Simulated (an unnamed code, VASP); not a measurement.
# One calculation of Ta4In, two programs

```xyz
5
Lattice="-3.7029 3.7029 1.7496 3.7029 -3.7029 1.7496 3.7029 3.7029 -1.7496" Properties=species:S:1:pos:R:3 pbc="T T T"
Ta    2.3025    0.7207    1.7496
Ta   -0.7207    2.3025    1.7496
Ta    1.4004    2.9822    0.0000
Ta    4.4236    1.4004    0.0000
In    0.0000    0.0000    0.0000
```

Alike in both runs: task relaxation of cell and atoms; functional PBE; k mesh 10 × 10 × 10; occupations gaussian, width 0.1 eV; no spin polarisation.

```csv
,VASP,unnamed code
version,VASP 6.6.1,unnamed code
potentials or method,"VASP PAW PBE potentials, release 64 (Ta_pv, In_d)","scalar-relativistic, plane waves, PAW"
plane-wave cutoff (eV),600,420
valence electrons in the cell,57,65
```

|  | VASP | unnamed code | unnamed code less VASP |
| --- | --- | --- | --- |
| gap on the k mesh at the Fermi level, each at its own relaxed structure (eV) | none | none | - |
| relaxed volume (Å³/atom) | 19.10 | 19.10 | -0.001 |
| relaxed length of the cell vector where the two differ most in proportion (Å) | 5.509 | 5.509 | -0.0001 |

A gap of «none» marks a metal or a gap that the smearing closes. VASP's potentials hold 57 valence electrons a cell and the unnamed code's 65, so a difference there can come from the potentials and not from the codes.

Spin-orbit coupling is off throughout.

Cost of the runs:

- unnamed code: 40 s of wall time on 1 thread of an AMD EPYC 9R45 (Zen 5), started by `dft run input.yaml --threads 1 --pin off --max-ram 2560MiB --backend cpu --events-out ev --progress --plain --runs-dir out`.

Each time is that of a single run on a host shared with other jobs, which can slow it. The unnamed code's time covers its whole relaxation, of 4 steps. The unnamed code was a development build. These times show the scale of the cost.
